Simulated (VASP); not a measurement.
The system is SiO2 (CdI2 type).

```xyz
3
Lattice="2.8878 0.0000 0.0000 -1.4439 2.5009 0.0000 0.0000 0.0000 4.6205" Properties=species:S:1:pos:R:3 pbc="T T T"
Si    0.0000    0.0000    0.0000
O     0.0000    1.6673    1.1551
O     1.4439    0.8336    3.4654
```

| Property | Result |
| --- | --- |
| Program | VASP 6.6.1 |
| Task | relaxation of cell and atoms |
| Functional | PBE |
| Potentials or basis | VASP PAW PBE potentials, release 64 (Si, O) |
| Cutoff | 600 eV |
| k mesh | 16 × 16 × 9 |
| Occupations | fermi-dirac, width 0.03 eV |
| Spin | no spin polarisation |

At the start: pressure -38.8 GPa; volume 11.12 Å³/atom.

Task: How do energy, volume and symmetry change on relaxing?

Result: Over 38 steps the energy falls by 672.8 meV/atom and the volume is 10.85 Å³/atom (-2.4 %); space group P-3m1 (No. 164, to 0.1 Å) before and after.

Step by step:
| step | energy change (eV) | largest force (eV/Å) | pressure (GPa) | volume (Å³) |
| --- | --- | --- | --- | --- |
| 1 | 0.0000 | 4.9124 | -38.82 | 33.37 |
| 2 | -0.2366 | 6.6231 | 98.92 | 21.95 |
| 3 | -1.8515 | 1.1537 | -0.55 | 26.45 |
| 4 | -1.8615 | 0.8175 | 3.29 | 26.15 |
| 5 | -1.8621 | 0.6649 | 5.04 | 26.01 |
| 6 | -1.9110 | 0.1446 | 2.87 | 26.82 |
| 7 | -1.9211 | 0.2172 | 1.60 | 27.42 |
| 8 | -1.9583 | 0.0783 | -1.27 | 28.24 |
| 9 | -1.9790 | 0.4752 | -4.39 | 29.34 |
| 10 | -2.0004 | 0.1262 | 1.30 | 29.32 |
| 11 | -2.0006 | 0.0848 | 1.97 | 29.31 |
| 12 | -2.0046 | 0.0374 | 1.79 | 29.62 |
| 13 | -2.0121 | 0.1173 | 1.49 | 30.54 |
| 14 | -2.0084 | 0.4870 | 1.57 | 32.40 |
| 15 | -2.0126 | 0.3197 | 1.64 | 31.43 |
| 16 | -2.0157 | 0.1764 | 0.31 | 31.84 |
| 17 | -2.0166 | 0.0019 | -1.24 | 32.36 |
| 18 | -2.0167 | 0.0408 | -0.89 | 32.24 |
| 19 | -2.0176 | 0.0141 | -0.57 | 32.24 |
| 20 | -2.0181 | 0.0280 | -0.06 | 32.23 |
| 21 | -2.0181 | 0.0262 | -0.08 | 32.23 |
| 22 | -2.0181 | 0.0088 | 0.06 | 32.22 |
| 23 | -2.0181 | 0.0051 | 0.09 | 32.22 |
| 24 | -2.0182 | 0.0035 | 0.07 | 32.23 |
| 25 | -2.0182 | 0.0019 | 0.01 | 32.26 |
| 26 | -2.0182 | 0.0004 | 0.00 | 32.27 |
| 27 | -2.0182 | 0.0043 | -0.04 | 32.29 |
| 28 | -2.0182 | 0.0137 | -0.10 | 32.33 |
| 29 | -2.0182 | 0.0320 | -0.24 | 32.42 |
| 30 | -2.0182 | 0.0318 | -0.23 | 32.43 |
| 31 | -2.0182 | 0.0308 | -0.22 | 32.44 |
| 32 | -2.0182 | 0.0293 | -0.19 | 32.45 |
| 33 | -2.0183 | 0.0261 | -0.14 | 32.49 |
| 34 | -2.0183 | 0.0197 | -0.04 | 32.55 |
| 35 | -2.0183 | 0.0169 | 0.00 | 32.58 |
| 36 | -2.0183 | 0.0176 | -0.02 | 32.57 |
| 37 | -2.0183 | 0.0125 | 0.00 | 32.57 |
| 38 | -2.0183 | 0.0011 | 0.04 | 32.56 |

Final structure:
```yaml
crystal:
  lattice:
    - [2.70073, 0.00000, 0.00000]
    - [-1.35037, 2.33890, 0.00000]
    - [0.00000, 0.00000, 5.15506]
  atoms:
    - { symbol: Si, position: [0.00000, 0.00000, 0.00000] }
    - { symbol: O, position: [0.33333, 0.66667, 0.17748] }
    - { symbol: O, position: [0.66667, 0.33333, 0.82252] }
```

The PBE cell relaxation behind this (3 atoms in its input) took 12 min (wall time) on one MPI rank of Intel Xeon 6975P-C (Granite Rapids). Launch command: `mpirun -np 1 vasp_std > vasp.out`. The host was shared, so the time is rough.
